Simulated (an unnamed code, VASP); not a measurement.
# One calculation of CuRu2, two programs

```xyz
3
Lattice="0.0000 2.6660 2.6660 2.6660 0.0000 2.6660 2.6660 2.6660 0.0000" Properties=species:S:1:pos:R:3 pbc="T T T"
Cu    0.0000    0.0000    0.0000
Ru    1.3330    1.3330    1.3330
Ru    3.9990    3.9990    3.9990
```

Alike in both runs: task relaxation of cell and atoms; functional r2SCAN; k mesh 6 × 6 × 6; occupations gaussian, width 0.1 eV; no spin polarisation.

|  | VASP | unnamed code |
| --- | --- | --- |
| version | VASP 6.6.1 | unnamed code |
| potentials or method | VASP PAW PBE potentials, release 64 (Cu, Ru_pv), cutoff 600 eV | scalar-relativistic, plane waves, PAW |
| valence electrons in the cell | 39 | 51 |

The unnamed code gave:

* gap on the k mesh at the Fermi level, each at its own relaxed structure (eV): none
* relaxed volume (Å³/atom): 14.67
* relaxed length of the cell vector where the two differ most in proportion (Å): 3.963

Task: What did VASP give for the same quantities?

Result: gap on the k mesh at the Fermi level, each at its own relaxed structure (eV): none; relaxed volume (Å³/atom): 14.72; relaxed length of the cell vector where the two differ most in proportion (Å): 3.968.

VASP's potentials were made for PBE, not for r2SCAN. A gap of «none» marks a metal or a gap that the smearing closes. VASP's potentials hold 39 valence electrons a cell and the unnamed code's 51, so a difference there can come from the potentials and not from the codes.

Noted on VASP's run: the volume moved by over 15 %.

How long it took:

- unnamed code: 19 s of wall time on 1 thread of an Arm Neoverse V1, started by `dft run input.yaml --threads 1 --pin off --max-ram 2560MiB --backend cpu --events-out ev --progress --plain --runs-dir out`.

Each run was timed once on a host shared with other jobs, which can slow it. The unnamed code's time covers its whole relaxation, of 5 steps. The unnamed code was a development build.
